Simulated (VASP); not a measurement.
# RaGe (Cmcm) in VASP: single point with PBE

Aim: the single point of RaGe with PBE.

All numbers are computed with VASP 6.6.1; they aren't measurements. Logs are shortened: lines on timing, memory, paths and dates and some standing lists are left out, and cuts for length are marked.

**1. The cell of the first run**

The structure is orthorhombic, space group Cmcm (No. 63). Conventional cell: a = 5.224 Å, b = 12.970 Å, c = 4.469 Å, α = 90.00°, β = 90.00°, γ = 90.00°. Ra (site symmetry m2m) has 7 Ge at 3.57 to 3.94 Å and 8 Ra at 4.17 to 4.54 Å within 4.7 Å. Ge (site symmetry m2m) has 2 Ge at 2.74 Å and 6 Ra at 3.57 to 3.65 Å within 3.7 Å.

**2. Single point, PBE (37.85 Å³/atom)**

The input, INCAR:

```
SYSTEM = RaGe
ALGO = Normal
EDIFF = 1E-6
ENCUT = 520
GGA = PE
ISIF = 2
ISMEAR = 0
LASPH = .TRUE.
LCHARG = .FALSE.
LREAL = .FALSE.
LWAVE = .FALSE.
NBANDS = 32
NELM = 100
PREC = Accurate
SIGMA = 0.05
```

The input, KPOINTS:

```
k-points
0
G
  8 8 8
  0 0 0
```

The input, POSCAR:

```
RaGe
1.0
    2.6118405290     -6.4848793041      0.0000000000
    2.6118405290      6.4848793041      0.0000000000
    0.0000000000      0.0000000000      4.4689743954
Ra Ge
2 2
Direct
    0.8643604578      0.1356395422      0.2500000000
    0.1356395422      0.8643604578      0.7500000000
    0.5609198781      0.4390801219      0.2500000000
    0.4390801219      0.5609198781      0.7500000000
```

Potentials or basis: VASP PAW PBE potentials, release 64 (Ra_sv, Ge_d).

Command:

```sh
cat potpaw_PBE.64/Ra_sv/POTCAR potpaw_PBE.64/Ge_d/POTCAR > POTCAR
mpirun -np 1 vasp_std > vasp.out
```

OUTCAR:

```text
SYSTEM = RaGe
   EDIFF = 1E-6
   ENCUT = 520
   GGA = PE
   ISIF = 2
   ISMEAR = 0
   LASPH = .TRUE.
   LREAL = .FALSE.
   NELM = 100
   PREC = Accurate

 ion  position               nearest neighbor table
   1  0.864  0.136  0.250-
   2  0.136  0.864  0.750-
   3  0.561  0.439  0.250-   4 2.74   4 2.74
   4  0.439  0.561  0.750-   3 2.74   3 2.74

  LATTYP: Found a base centered orthorhombic cell.
 ALAT       =     5.2236810580
 B/A-ratio  =     2.4828772018
 C/A-ratio  =     0.8555220630

  Lattice vectors:

 A1 = (   2.6118405290,  -6.4848793041,   0.0000000000)
 A2 = (   2.6118405290,   6.4848793041,   0.0000000000)
 A3 = (   0.0000000000,   0.0000000000,   4.4689743954)

Analysis of symmetry for initial positions (statically):
=====================================================================
 Subroutine PRICEL returns:
 Original cell was already a primitive cell.

 Routine SETGRP: Setting up the symmetry group for a
 base centered orthorhombic supercell.

 Subroutine GETGRP returns: Found  8 space group operations
 (whereof  4 operations were pure point group operations)
 out of a pool of  8 trial point group operations.

The static configuration has the point symmetry C_2h.
 The point group associated with its full space group is D_2h.

Analysis of symmetry for dynamics (positions and initial velocities):
=====================================================================
 Subroutine PRICEL returns:
 Original cell was already a primitive cell.

 Routine SETGRP: Setting up the symmetry group for a
 base centered orthorhombic supercell.

 Subroutine GETGRP returns: Found  8 space group operations
 (whereof  4 operations were pure point group operations)
 out of a pool of  8 trial point group operations.

The dynamic configuration has the point symmetry C_2h.
 The point group associated with its full space group is D_2h.

 Subroutine INISYM returns: Found  8 space group operations
 (whereof  4 operations are pure point group operations),
 and found     1 'primitive' translations

----------------------------------------------------------------------------------------

                                     Primitive cell

  volume of cell :     151.3862

  direct lattice vectors                    reciprocal lattice vectors
     2.611840529 -6.484879304  0.000000000     0.191435884 -0.077102437  0.000000000
     2.611840529  6.484879304  0.000000000     0.191435884  0.077102437  0.000000000
     0.000000000  0.000000000  4.468974395     0.000000000  0.000000000  0.223764988

  length of vectors
     6.991092228  6.991092228  4.468974395     0.206379465  0.206379465  0.223764988

  position of ions in fractional coordinates (direct lattice)
     0.864360458  0.135639542  0.250000000
     0.135639542  0.864360458  0.750000000
     0.560919878  0.439080122  0.250000000
     0.439080122  0.560919878  0.750000000

  ion indices of the primitive-cell ions
   primitive index   ion index
                 1           1
                 2           2
                 3           3
                 4           4

----------------------------------------------------------------------------------------

 KPOINTS: k-points

Automatic generation of k-mesh.
 Grid dimensions read from file:
 generate k-points for:    8    8    8

 Generating k-lattice:

  Cartesian coordinates                     Fractional coordinates (reciprocal lattice)
     0.023929485 -0.009637805  0.000000000     0.125000000  0.000000000  0.000000000
     0.023929485  0.009637805  0.000000000     0.000000000  0.125000000  0.000000000
     0.000000000  0.000000000  0.027970623     0.000000000  0.000000000  0.125000000

  Length of vectors
     0.025797433  0.025797433  0.027970623

  Shift w.r.t. Gamma in fractional coordinates (k-lattice)
     0.000000000  0.000000000  0.000000000

 Subroutine IBZKPT returns following result:
 ===========================================

 Found    105 irreducible k-points:

 Following reciprocal coordinates:
            Coordinates               Weight
  0.000000  0.000000  0.000000      1.000000
  0.125000 -0.000000  0.000000      4.000000
  0.250000 -0.000000  0.000000      4.000000
  0.375000 -0.000000  0.000000      4.000000
  0.500000 -0.000000  0.000000      2.000000
  0.125000  0.125000  0.000000      2.000000
[... 16 lines left out ...]
  0.125000 -0.000000  0.125000      8.000000
  0.250000 -0.000000  0.125000      8.000000
 [... further k-points ...]
   k-points           NKPTS =    105   k-points in BZ     NKDIM =    105   number of bands    NBANDS=     32
   number of dos      NEDOS =    301   number of ions     NIONS =      4
   total plane-waves  NPLWV = 104976
   dimension x,y,z NGX =    54 NGY =   54 NGZ =   36
   dimension x,y,z NGXF=   108 NGYF=  108 NGZF=   72
   ions per type =               2   2
   NGX,Y,Z   is equivalent  to a cutoff of  12.84, 12.84, 13.39 a.u.
   NGXF,Y,Z  is equivalent  to a cutoff of  25.68, 25.68, 26.78 a.u.
 SYSTEM =  RaGe
   PREC   = accura    normal or accurate (medium, high low for compatibility)
   ISTART =      0    job   : 0-new  1-cont  2-samecut
   ICHARG =      2    charge: 1-file 2-atom 10-const
   ISPIN  =      1    spin polarized calculation?
   LNONCOLLINEAR =      F non collinear calculations
   LSORBIT =      F    spin-orbit coupling
   LASPH  =      T    aspherical Exc in radial PAW
   ENCUT  =  520.0 eV  38.22 Ry    6.18 a.u.  13.00 13.00  8.31*2*pi/ulx,y,z
   NELM   =    100;   NELMIN=  2; NELMDL= -5     # of ELM steps
   EDIFF  = 0.1E-05   stopping-criterion for ELM
   LREAL  =      F    real-space projection
   EDIFFG = 0.1E-04   stopping-criterion for IOM
   NSW    =      0    number of steps for IOM
   IBRION =     -1    ionic relax: 0-MD 1-quasi-New 2-CG
   NFREE  =      0    steps in history (QN), initial steepest desc. (CG)
   ISIF   =      2    stress and relaxation
   ISYM   =      2    0-nonsym 1-usesym 2-fastsym
   POTIM  = 0.5000    time-step for ionic-motion
   TEBEG  =    0.0;   TEEND  =   0.0 temperature during run
   PSTRESS=    0.0 pullay stress
   NELECT =      48.0000    total number of electrons
   NUPDOWN=      -1.0000    fix difference up-down
   EMIN   =  10.00;   EMAX   =-10.00  energy-range for DOS
   EFERMI =   0.00;   METHOD = LEGACY
   ISMEAR =     0;   SIGMA  =   0.05  broadening in eV -4-tet -1-fermi 0-gaus
   EFERMI_NEDOS =   21; number of points for ismear=-14 and -15
   IALGO  =     38    algorithm
   IMIX   =      4    mixing-type and parameters
     AMIX     =   0.40;   BMIX     =  1.00
     AMIX_MAG =   1.60;   BMIX_MAG =  1.00
  volume/ion in A,a.u.               =      37.85       255.40
  Fermi-wavevector in a.u.,A,eV,Ry     =   1.116331  2.109560 16.955520  1.246196
  Thomas-Fermi vector in A             =   2.252944
   LORBIT       =      0    0 simple, 1 ext, 2 COOP (PROOUT), +10 PAW based schemes
   GGA     = PE    functional components
   LHFCALC =     F    Hartree Fock is set to
   AEXX    =    0.0000 exact exchange contribution
   IVDW    =     0    specifies the selected vdW correction
   LEPSILON=     F    determine dielectric tensor
   LRPA    =     F    only Hartree local field effects (RPA)
 non-spin polarized calculation
 Gauss-broadening in eV      SIGMA  =   0.05
  energy-cutoff  :      520.00
  volume of cell :      151.39
 maximum number of plane-waves:      4120
 NGX is ok and might be reduce to    54
   NGX = 25   NGY = 25   NGZ = 17

 number of electron      47.9999991 magnetization

 Free energy of the ion-electron system (eV)
  ---------------------------------------------------
  ext. energy  EPLUGINS =         0.00000000
  ---------------------------------------------------
  free energy    TOTEN  =       -13.48825892 eV

  energy without entropy =      -13.48581353  energy(sigma->0) =      -13.48703623

 E-fermi :   4.2438     XC(G=0):  -8.9240

 val. band max:        4.2381141385   @ k =  -0.2500   0.1250   0.1250
 cond. band min:       4.2453136838   @ k =   0.1250  -0.0000   0.1250
 fundamental gap:      0.0071995453
 Fermi energy:         4.2438374448

 k-point     1 :       0.0000    0.0000    0.0000
  band No.  band energies     occupation
      1     -26.1177      2.00000
      2     -26.0644      2.00000
      3     -19.9195      2.00000
      4     -19.8766      2.00000
      5     -19.8501      2.00000
      6     -19.8319      2.00000
[... 24 lines left out ...]
     31       7.2721      0.00000
     32       7.9429      0.00000

 k-point     2 :       0.1250   -0.0000    0.0000
  band No.  band energies     occupation
      1     -26.1161      2.00000
      2     -26.0655      2.00000
      3     -19.9195      2.00000
      4     -19.8766      2.00000
      5     -19.8501      2.00000
      6     -19.8320      2.00000
[... 24 lines left out ...]
     31       6.9732      0.00000
     32       7.7355      0.00000

 k-point     3 :       0.2500   -0.0000    0.0000
  band No.  band energies     occupation
      1     -26.1120      2.00000
      2     -26.0684      2.00000
      3     -19.9195      2.00000
      4     -19.8767      2.00000
      5     -19.8501      2.00000
      6     -19.8321      2.00000
[... 24 lines left out ...]
     31       7.2762      0.00000
     32       7.6581      0.00000

 k-point     4 :       0.3750   -0.0000    0.0000
  band No.  band energies     occupation
      1     -26.1071      2.00000
      2     -26.0720      2.00000
      3     -19.9195      2.00000
      4     -19.8768      2.00000
      5     -19.8501      2.00000
      6     -19.8321      2.00000
[... 24 lines left out ...]
     31       7.2044      0.00000
     32       7.8288      0.00000

 k-point     5 :       0.5000   -0.0000    0.0000
  band No.  band energies     occupation
      1     -26.1048      2.00000
      2     -26.0738      2.00000
      3     -19.9195      2.00000
      4     -19.8769      2.00000
      5     -19.8500      2.00000
      6     -19.8322      2.00000
[... 584 lines left out ...]
     31       7.2957      0.00000
     32       7.3545      0.00000

 k-point    22 :       0.0000    0.0000    0.1250
  band No.  band energies     occupation
      1     -26.1138      2.00000
      2     -26.0644      2.00000
      3     -19.9200      2.00000
      4     -19.8708      2.00000
      5     -19.8562      2.00000
      6     -19.8313      2.00000
[... 24 lines left out ...]
     31       7.7470      0.00000
     32       7.8472      0.00000

 k-point    23 :       0.1250   -0.0000    0.1250
  band No.  band energies     occupation
      1     -26.1123      2.00000
      2     -26.0654      2.00000
      3     -19.9200      2.00000
      4     -19.8708      2.00000
      5     -19.8562      2.00000
      6     -19.8313      2.00000
[... 24 lines left out ...]
     31       7.4852      0.00000
     32       8.1778      0.00000

 k-point    24 :       0.2500   -0.0000    0.1250
  band No.  band energies     occupation
      1     -26.1084      2.00000
      2     -26.0681      2.00000
      3     -19.9200      2.00000
      4     -19.8709      2.00000
      5     -19.8561      2.00000
      6     -19.8313      2.00000
[... 24 lines left out ...]
     31       7.7078      0.00000
     32       7.8200      0.00000

 [... further k-points ...]

------------------------ aborting loop because EDIFF is reached ----------------------------------------

  FORCE on cell =-STRESS in cart. coord.  units (eV):
  Direction    XX          YY          ZZ          XY          YZ          ZX
  --------------------------------------------------------------------------------------
  -------------------------------------------------------------------------------------
  Total       -0.8148242     -0.9252520     -0.8508288      0.0000000     -0.0000000      0.0000000
  in kB       -8.6235898     -9.7922886     -9.0046395      0.0000000     -0.0000000      0.0000000
  external PRESSURE =      -9.1401726 kB  Pullay stress =       0.0000000 kB

 VOLUME and BASIS-vectors are now :
 -----------------------------------------------------------------------------
  energy-cutoff  :      520.00
  volume of cell :      151.39
      direct lattice vectors                 reciprocal lattice vectors
     2.611840529 -6.484879304  0.000000000     0.191435884 -0.077102437  0.000000000
     2.611840529  6.484879304  0.000000000     0.191435884  0.077102437  0.000000000
     0.000000000  0.000000000  4.468974395     0.000000000  0.000000000  0.223764988

 POSITION                                       TOTAL-FORCE (eV/Angst)
 -----------------------------------------------------------------------------------
      2.61184     -4.72567      1.11724         0.000000      0.005805     -0.000000
      2.61184      4.72567      3.35173         0.000000     -0.005805     -0.000000
      2.61184     -0.79012      1.11724         0.000000     -0.012276      0.000000
      2.61184      0.79012      3.35173         0.000000      0.012276     -0.000000
 -----------------------------------------------------------------------------------
    total drift:                                0.000000      0.000000      0.000000

  FREE ENERGIE OF THE ION-ELECTRON SYSTEM (eV)
  ---------------------------------------------------
  free  energy   TOTEN  =       -13.4882589244 eV

  energy  without entropy=      -13.4858135341  energy(sigma->0) =      -13.48703623
```

Wall time 12 min (1 thread of AMD EPYC 7R13 (Zen 3), shared host); peak memory 0.64 GiB.

What came out:

| Property | Result |
| --- | --- |
| Free energy | -13.4883 eV |
| Pressure | -0.9 GPa |
| Largest force | 0.012 eV/Å |
| Band gap on the k mesh | zero (bands 24 and 25 overlap by 0.50 eV) |

Forces on the atoms (eV/Å):
```
Ra   0.000  0.006  0.000
Ra   0.000 -0.006  0.000
Ge   0.000 -0.012  0.000
Ge   0.000  0.012  0.000
```

Stress tensor (GPa, compression positive):
```
-0.86  0.00  0.00
 0.00 -0.98  0.00
 0.00  0.00 -0.90
```

Caveat: spin-orbit coupling is left out, which moves the levels of the heavy elements.
